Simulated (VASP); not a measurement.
# Mn (Im-3m) in VASP: notebook

Mn is run at these levels: r2SCAN; tasks: relaxation of cell and atoms, single point.

All numbers are computed with VASP 6.6.1; they aren't measurements. Logs are shortened: lines on timing, memory, paths and dates and some standing lists are left out, and cuts for length are marked.

### Step 1. The cell of the first run

It takes space group Im-3m (No. 229, cubic). The conventional cell has a = 2.864 Å, b = 2.864 Å, c = 2.864 Å, α = 90.00°, β = 90.00°, γ = 90.00°. Mn (site symmetry m-3m) has 14 Mn at 2.48 to 2.86 Å within 3.3 Å.

### Step 2. Relaxation of cell and atoms, r2SCAN, collinear spin, ferromagnetic start

POSCAR reads:

```
Mn
1.0
   -1.4321439648      1.4321439648      1.4321439648
    1.4321439648     -1.4321439648      1.4321439648
    1.4321439648      1.4321439648     -1.4321439648
Mn
1
Direct
    0.0000000000      0.0000000000      0.0000000000
```

INCAR.step1 reads:

```
  PREC = Accurate
  ENCUT = 600
  ISMEAR = -1
  SIGMA = 0.05
  LREAL = F
  LASPH = T
  NELM = 150
  ISPIN = 2
  MAGMOM = 3
  LMAXMIX = 4
  GGA = PE
  ALGO = Normal
  EDIFF = 1E-4
  LWAVE = T
  LCHARG = F
```

INCAR.step2 reads:

```
  PREC = Accurate
  ENCUT = 600
  EDIFF = 1E-6
  ISMEAR = -1
  SIGMA = 0.05
  LREAL = F
  LASPH = T
  NELM = 150
  ALGO = Normal
  ISIF = 3
  LWAVE = F
  LCHARG = F
  ISPIN = 2
  MAGMOM = 3
  LORBIT = 11
  LMAXMIX = 4
  METAGGA = R2SCAN
  LMIXTAU = T
  IBRION = 2
  NSW = 80
  EDIFFG = -0.01
  ISTART = 1
```

KPOINTS reads:

```
Automatic mesh
0
Gamma
  15 15 15
```

Potentials or basis: VASP PAW PBE potentials, release 64 (Mn_pv).

Started as:

```console
$ cat potpaw_PBE.64/Mn_pv/POTCAR > POTCAR
$ cp INCAR.step1 INCAR
$ mpirun -np 1 vasp_std > vasp.out
$ cp INCAR.step2 INCAR
$ mpirun -np 1 vasp_std > vasp.out
```

OUTCAR:

```text
PREC = Accurate
   ENCUT = 600
   EDIFF = 1E-6
   ISMEAR = -1
   LREAL = F
   LASPH = T
   NELM = 150
   ISIF = 3
   ISPIN = 2
   LORBIT = 11
   METAGGA = R2SCAN
   IBRION = 2
   NSW = 80
   EDIFFG = -0.01
   ISTART = 1

 ion  position               nearest neighbor table
   1  0.000  0.000  0.000-

  LATTYP: Found a body centered cubic cell.
 ALAT       =     2.8642879296

  Lattice vectors:

 A1 = (  -1.4321439648,   1.4321439648,   1.4321439648)
 A2 = (   1.4321439648,  -1.4321439648,   1.4321439648)
 A3 = (   1.4321439648,   1.4321439648,  -1.4321439648)

Analysis of symmetry for initial positions (statically):
=====================================================================
 Subroutine PRICEL returns:
 Original cell was already a primitive cell.

 Routine SETGRP: Setting up the symmetry group for a
 body centered cubic supercell.

 Subroutine GETGRP returns: Found 48 space group operations
 (whereof 48 operations were pure point group operations)
 out of a pool of 48 trial point group operations.

The static configuration has the point symmetry O_h .

Analysis of symmetry for dynamics (positions and initial velocities):
=====================================================================
 Subroutine PRICEL returns:
 Original cell was already a primitive cell.

 Routine SETGRP: Setting up the symmetry group for a
 body centered cubic supercell.

 Subroutine GETGRP returns: Found 48 space group operations
 (whereof 48 operations were pure point group operations)
 out of a pool of 48 trial point group operations.

The dynamic configuration has the point symmetry O_h .

Analysis of structural, dynamic, and magnetic symmetry:
=====================================================================
 Subroutine PRICEL returns:
 Original cell was already a primitive cell.

 Routine SETGRP: Setting up the symmetry group for a
 body centered cubic supercell.

 Subroutine GETGRP returns: Found 48 space group operations
 (whereof 48 operations were pure point group operations)
 out of a pool of 48 trial point group operations.

The overall configuration has the point symmetry O_h .

 Subroutine INISYM returns: Found 48 space group operations
 (whereof 48 operations are pure point group operations),
 and found     1 'primitive' translations

----------------------------------------------------------------------------------------

                                     Primitive cell

  volume of cell :      11.7495

  direct lattice vectors                    reciprocal lattice vectors
    -1.432143965  1.432143965  1.432143965     0.000000000  0.349126912  0.349126912
     1.432143965 -1.432143965  1.432143965     0.349126912  0.000000000  0.349126912
     1.432143965  1.432143965 -1.432143965     0.349126912  0.349126912  0.000000000

  length of vectors
     2.480546111  2.480546111  2.480546111     0.493740014  0.493740014  0.493740014

  position of ions in fractional coordinates (direct lattice)
     0.000000000  0.000000000  0.000000000

  ion indices of the primitive-cell ions
   primitive index   ion index
                 1           1

----------------------------------------------------------------------------------------

 KPOINTS: Automatic mesh

Automatic generation of k-mesh.
 Grid dimensions read from file:
 generate k-points for:   15   15   15

 Generating k-lattice:

  Cartesian coordinates                     Fractional coordinates (reciprocal lattice)
     0.000000000  0.023275127  0.023275127     0.066666667  0.000000000  0.000000000
     0.023275127  0.000000000  0.023275127     0.000000000  0.066666667  0.000000000
     0.023275127  0.023275127  0.000000000     0.000000000  0.000000000  0.066666667

  Length of vectors
     0.032916001  0.032916001  0.032916001

  Shift w.r.t. Gamma in fractional coordinates (k-lattice)
     0.000000000  0.000000000  0.000000000

 Subroutine IBZKPT returns following result:
 ===========================================

 Found    120 irreducible k-points:

 Following reciprocal coordinates:
            Coordinates               Weight
  0.000000  0.000000  0.000000      1.000000
  0.066667  0.000000  0.000000     12.000000
  0.133333  0.000000  0.000000     12.000000
  0.200000  0.000000  0.000000     12.000000
  0.266667  0.000000  0.000000     12.000000
  0.333333  0.000000  0.000000     12.000000
[... 16 lines left out ...]
  0.333333  0.200000  0.000000     48.000000
  0.400000  0.200000  0.000000     24.000000
 [... further k-points ...]
   k-points           NKPTS =    120   k-points in BZ     NKDIM =    120   number of bands    NBANDS=     12
   number of dos      NEDOS =    301   number of ions     NIONS =      1
   total plane-waves  NPLWV =   8000
   dimension x,y,z NGX =    20 NGY =   20 NGZ =   20
   dimension x,y,z NGXF=    40 NGYF=   40 NGZF=   40
   ions per type =               1
   NGX,Y,Z   is equivalent  to a cutoff of  13.40, 13.40, 13.40 a.u.
   NGXF,Y,Z  is equivalent  to a cutoff of  26.81, 26.81, 26.81 a.u.
 SYSTEM =  unknown system
   PREC   = accura    normal or accurate (medium, high low for compatibility)
   ISTART =      1    job   : 0-new  1-cont  2-samecut
   ICHARG =      0    charge: 1-file 2-atom 10-const
   ISPIN  =      2    spin polarized calculation?
   LNONCOLLINEAR =      F non collinear calculations
   LSORBIT =      F    spin-orbit coupling
   LASPH  =      T    aspherical Exc in radial PAW
   ENCUT  =  600.0 eV  44.10 Ry    6.64 a.u.   4.95  4.95  4.95*2*pi/ulx,y,z
   NELM   =    150;   NELMIN=  2; NELMDL=  0     # of ELM steps
   EDIFF  = 0.1E-05   stopping-criterion for ELM
   LREAL  =      F    real-space projection
   EDIFFG = -.1E-01   stopping-criterion for IOM
   NSW    =     80    number of steps for IOM
   IBRION =      2    ionic relax: 0-MD 1-quasi-New 2-CG
   NFREE  =      1    steps in history (QN), initial steepest desc. (CG)
   ISIF   =      3    stress and relaxation
   ISYM   =      2    0-nonsym 1-usesym 2-fastsym
   POTIM  = 0.5000    time-step for ionic-motion
   TEBEG  =    0.0;   TEEND  =   0.0 temperature during run
   PSTRESS=    0.0 pullay stress
   NELECT =      13.0000    total number of electrons
   NUPDOWN=      -1.0000    fix difference up-down
   EMIN   =  10.00;   EMAX   =-10.00  energy-range for DOS
   EFERMI =   0.00;   METHOD = LEGACY
   ISMEAR =    -1;   SIGMA  =   0.05  broadening in eV -4-tet -1-fermi 0-gaus
   EFERMI_NEDOS =   21; number of points for ismear=-14 and -15
   IALGO  =     38    algorithm
   IMIX   =      4    mixing-type and parameters
     AMIX     =   0.40;   BMIX     =  1.00
     AMIX_MAG =   1.60;   BMIX_MAG =  1.00
  volume/ion in A,a.u.               =      11.75        79.29
  Fermi-wavevector in a.u.,A,eV,Ry     =   1.693230  3.199741 39.008279  2.867028
  Thomas-Fermi vector in A             =   2.774673
   LORBIT       =     11    0 simple, 1 ext, 2 COOP (PROOUT), +10 PAW based schemes
   METAGGA = R2SCAN    functional components
   LHFCALC =     F    Hartree Fock is set to
   AEXX    =    0.0000 exact exchange contribution
   IVDW    =     0    specifies the selected vdW correction
   LEPSILON=     F    determine dielectric tensor
   LRPA    =     F    only Hartree local field effects (RPA)
 conjugate gradient relaxation of ions
 spin polarized calculation
  energy-cutoff  :      600.00
  volume of cell :       11.75
 maximum number of plane-waves:       406
   NGX =  9   NGY =  9   NGZ =  9

--------------------------------------- Ionic step        1  -------------------------------------------

 number of electron      12.9999990 magnetization       1.2469599

 Free energy of the ion-electron system (eV)
  ---------------------------------------------------
  ext. energy  EPLUGINS =         0.00000000
  ---------------------------------------------------
  free energy    TOTEN  =       -14.26744008 eV

  energy without entropy =      -14.24838400  energy(sigma->0) =      -14.25791204

 E-fermi :   9.0961     XC(G=0): -14.7660

 val. band max:        9.0942945197   @ k =  -0.4000   0.4667   0.2667
 cond. band min:       9.0992588679   @ k =   0.4000   0.0000   0.0000
 fundamental gap:      0.0049643482
 Fermi energy:         9.0960773858

 spin component 1

 k-point     1 :       0.0000    0.0000    0.0000
  band No.  band energies     occupation
      1     -41.0864      1.00000
      2     -41.0863      1.00000
      3     -41.0863      1.00000
      4       0.9376      1.00000
      5       7.4816      1.00000
      6       7.4818      1.00000
      7       7.4818      1.00000
      8       8.8939      0.98275
      9       8.8940      0.98275
     10      33.3812      0.00000
     11      33.3814      0.00000
     12      33.3814      0.00000

 k-point     2 :       0.0667    0.0000    0.0000
  band No.  band energies     occupation
      1     -41.1118      1.00000
      2     -41.0945      1.00000
      3     -41.0863      1.00000
      4       1.1291      1.00000
      5       7.4222      1.00000
      6       7.4748      1.00000
      7       7.5942      1.00000
      8       8.8337      0.99476
      9       8.8987      0.98105
     10      32.5992      0.00000
[... 788 lines left out ...]
 POSITION                                       TOTAL-FORCE (eV/Angst)
 -----------------------------------------------------------------------------------
      0.00000      0.00000      0.00000        -0.000000      0.000000     -0.000000
 -----------------------------------------------------------------------------------
    total drift:                                0.000000     -0.000000      0.000000

  FREE ENERGIE OF THE ION-ELECTRON SYSTEM (eV)
  ---------------------------------------------------
  free  energy   TOTEN  =       -14.3211688664 eV

  energy  without entropy=      -14.3053020866  energy(sigma->0) =      -14.31323548

--------------------------------------- Ionic step        4  -------------------------------------------

 number of electron      13.0000004 magnetization       1.1540692

 Free energy of the ion-electron system (eV)
  ---------------------------------------------------
  ext. energy  EPLUGINS =         0.00000000
  ---------------------------------------------------
  free energy    TOTEN  =       -14.32120750 eV

  energy without entropy =      -14.30541568  energy(sigma->0) =      -14.31331159

 E-fermi :  10.3479     XC(G=0): -15.3291

 val. band max:       10.3408012285   @ k =   0.3333   0.2000   0.0667
 cond. band min:      10.3493940674   @ k =  -0.1333   0.1333   0.0667
 fundamental gap:      0.0085928389
 Fermi energy:        10.3479076445

 spin component 1

 k-point     1 :       0.0000    0.0000    0.0000
  band No.  band energies     occupation
      1     -39.8981      1.00000
      2     -39.8981      1.00000
      3     -39.8981      1.00000
      4       1.6394      1.00000
      5       8.4364      1.00000
      6       8.4365      1.00000
      7       8.4365      1.00000
      8      10.1794      0.96675
      9      10.1794      0.96675
     10      35.1800      0.00000
     11      35.1801      0.00000
     12      35.1801      0.00000

 k-point     2 :       0.0667    0.0000    0.0000
  band No.  band energies     occupation
      1     -39.9317      1.00000
      2     -39.9087      1.00000
      3     -39.8982      1.00000
      4       1.8445      1.00000
      5       8.3685      1.00000
      6       8.4283      1.00000
      7       8.5627      1.00000
      8      10.1085      0.99173
      9      10.1848      0.96313
     10      34.4754      0.00000
[... 718 lines left out ...]
 POSITION                                       TOTAL-FORCE (eV/Angst)
 -----------------------------------------------------------------------------------
      0.00000      0.00000      0.00000         0.000000      0.000000      0.000000
 -----------------------------------------------------------------------------------
    total drift:                                0.000000     -0.000000     -0.000000

  FREE ENERGIE OF THE ION-ELECTRON SYSTEM (eV)
  ---------------------------------------------------
  free  energy   TOTEN  =       -14.3212075035 eV

  energy  without entropy=      -14.3054156825  energy(sigma->0) =      -14.31331159

 reached required accuracy - stopping structural energy minimisation

 total charge

# of ion       s       p       d       tot
------------------------------------------
    1        0.448   6.416   5.126  11.989

 magnetization (x)

# of ion       s       p       d       tot
------------------------------------------
    1       -0.013  -0.041   1.237   1.183
```

Run time: 7.9 min. Hardware: 1 thread of AMD EPYC 9R45 (Zen 5), shared host; peak memory 0.13 GiB.

What came out:

| Property | Result |
| --- | --- |
| Free energy | -14.3212 eV |
| Relaxed volume | 10.83 Å³/atom |
| Relaxed cell | a = 2.414 Å, b = 2.414 Å, c = 2.414 Å, α = 109.47°, β = 109.47°, γ = 109.47° |
| Space group after relaxing (to 0.05 Å) | Im-3m (No. 229) |
| Energy gained by relaxing | 53.8 meV/atom |
| Ionic steps | 4 |
| Pressure after relaxing | 0.0 GPa |
| Net moment | 1.15 μB per cell |
| Site moments | Mn +1.18 μB |
| Valence electrons inside the program's atomic spheres | Mn 11.99 |

The path:
| step | energy change (eV) | largest force (eV/Å) | pressure (GPa) | volume (Å³) |
| --- | --- | --- | --- | --- |
| 1 | 0.0000 | 0.0000 | -17.38 | 11.75 |
| 2 | 0.0548 | 0.0000 | 34.18 | 9.71 |
| 3 | -0.0537 | 0.0000 | -0.65 | 10.85 |
| 4 | -0.0538 | 0.0000 | 0.02 | 10.83 |

Final structure:
```
Mn
1.0
    -1.39363    1.39363    1.39363
     1.39363   -1.39363    1.39363
     1.39363    1.39363   -1.39363
Mn
1
Direct
  0.00000 0.00000 0.00000
```

Levels at points of the mesh, in eV from the Fermi level:
Spin up:
```tsv
k point	band 4	band 5	band 6	band 7	band 8	band 9	band 10	band 11
(0.00, 0.00, 0.00)	-8.71	-1.91	-1.91	-1.91	-0.17	-0.17	24.83	24.83
```
Spin down:
| k point | band 2 | band 3 | band 4 | band 5 | band 6 | band 7 | band 8 | band 9 | band 10 | band 11 |
| --- | --- | --- | --- | --- | --- | --- | --- | --- | --- | --- |
| (0.00, 0.00, 0.00) | -48.41 | -48.41 | -9.01 | -0.60 | -0.60 | -0.60 | 2.03 | 2.03 | 24.74 | 24.74 |

Caveat: the PAW data sets were made with another functional, which shifts forces and pressure a little.

### Step 3. Single point, r2SCAN

This run uses another cell than the first one, of 10.52 Å³/atom, 0.895 times its volume.

POSCAR reads:

```
Mn
1.0
   -1.3802885582      1.3802885582      1.3802885582
    1.3802885582     -1.3802885582      1.3802885582
    1.3802885582      1.3802885582     -1.3802885582
Mn
1
Direct
    0.0000000000      0.0000000000      0.0000000000
```

INCAR.step1 reads:

```
ALGO     = Normal         # electronic algorithm
EDIFF    = 1E-5           # SCF threshold, eV
ENCUT    = 550            # plane-wave cutoff, eV
GGA      = PE             # functional
GGA_COMPAT= False        
ISMEAR   = -1             # smearing method
LASPH    = True           # aspherical terms in the spheres
LCHARG   = False          # write CHGCAR
LREAL    = False          # projectors in reciprocal space
LWAVE    = True           # write WAVECAR
NBANDS   = 12             # bands
NELM     = 120            # most SCF steps
PREC     = Accurate       # precision mode
SIGMA    = 0.1            # smearing width, eV
```

INCAR.step2 reads:

```
ALGO     = Normal         # electronic algorithm
EDIFF    = 1E-6           # SCF threshold, eV
ENCUT    = 550            # plane-wave cutoff, eV
GGA_COMPAT= False        
ISIF     = 2              # what is computed and relaxed
ISMEAR   = -1             # smearing method
ISTART   = 1            
LASPH    = True           # aspherical terms in the spheres
LCHARG   = False          # write CHGCAR
LMIXTAU  = True         
LREAL    = False          # projectors in reciprocal space
LWAVE    = False          # write WAVECAR
METAGGA  = R2SCAN         # meta-GGA
NBANDS   = 12             # bands
NELM     = 120            # most SCF steps
PREC     = Accurate       # precision mode
SIGMA    = 0.1            # smearing width, eV
```

KPOINTS reads:

```
k-points
0
Gamma
  8 8 8
```

Potentials or basis: VASP PAW PBE potentials, release 64 (Mn_pv).

Started as:

```console
$ cat potpaw_PBE.64/Mn_pv/POTCAR > POTCAR
$ cp INCAR.step1 INCAR
$ mpirun -np 1 vasp_std > vasp.out
$ cp INCAR.step2 INCAR
$ mpirun -np 1 vasp_std > vasp.out
```

Run time: 14 s. Hardware: 1 thread of AMD EPYC 7R13 (Zen 3), shared host; peak memory 0.09 GiB.

The run converged. Its results:

| Property | Result |
| --- | --- |
| Free energy | -14.2736 eV |
| Pressure | -0.1 GPa |

Levels at points of the mesh, in eV from the Fermi level:
| k point | band 4 | band 5 | band 6 | band 7 | band 8 | band 9 |
| --- | --- | --- | --- | --- | --- | --- |
| (0.00, 0.00, 0.00) | -9.35 | -1.81 | -1.81 | -1.81 | 0.52 | 0.52 |
| (0.50, 0.00, 0.00) | -5.39 | -3.38 | 0.43 | 0.48 | 0.85 | 1.92 |
| (0.50, 0.50, 0.50) | -5.10 | -5.10 | 1.54 | 1.54 | 1.54 | 11.13 |

Caveat: the k points lie up to 0.40 Å⁻¹ apart; the PAW data sets were made with another functional, which shifts forces and pressure a little; the run has no spin polarisation. Spin polarisation is off, so any magnetic state and its effect on volume and gap are missing.
